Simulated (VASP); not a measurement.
A run of VASP 6.6.1 is set up as follows.

Contents of INCAR:

```
ALGO = Normal ; EDIFF = 1E-6
ENCUT = 600 ; GGA = PE
GGA_COMPAT = False ; ISIF = 2
ISMEAR = 0 ; LASPH = True
LCHARG = True ; LELF = True
LREAL = False ; LVHAR = True
LWAVE = False ; NBANDS = 40
NELM = 120 ; PREC = Accurate
SIGMA = 0.1
```

The input KPOINTS:

```
k-points
0
Gamma
  6 6 2
```

The input POSCAR:

```
Nb3C5
1.0
    3.0746775894      0.0000000000      0.0000000000
    0.0000000000      3.0746775894      0.0000000000
    0.0000000000      0.0000000000      9.6097012723
Nb C
3 5
Direct
    0.5000000000      0.5000000000      0.2185422488
    0.5000000000      0.5000000000      0.7814577512
    0.0000000000      0.0000000000      0.5000000000
    0.0000000000      0.0000000000      0.1391380372
    0.5000000000      0.5000000000      0.5740383007
    0.5000000000      0.5000000000      0.4259616993
    0.0000000000      0.0000000000      0.8608619628
    0.0000000000      0.0000000000      0.0000000000
```

Potentials or basis: VASP PAW PBE potentials, release 64 (Nb_sv, C).

Run with:

```console
$ cat potpaw_PBE.64/Nb_sv/POTCAR potpaw_PBE.64/C/POTCAR > POTCAR
$ mpirun -np 1 vasp_std > vasp.out
```

(1) Predict the band gap on the k mesh.

(2) Estimate the largest force.

(3) What does it give for the pressure?

Results:

(1) zero (an odd number of electrons rules out a gap without spin polarisation).

(2) 0.392 eV/Å.

(3) 0.5 GPa.

Caveat: an odd number of electrons without spin polarisation forces a metal; a magnetic or distorted state may lie lower.

Cost: the PBE single point behind this (8 atoms in its input) took 2.1 min of wall time on one MPI rank of Intel Xeon 8481C. The host was shared with other jobs.
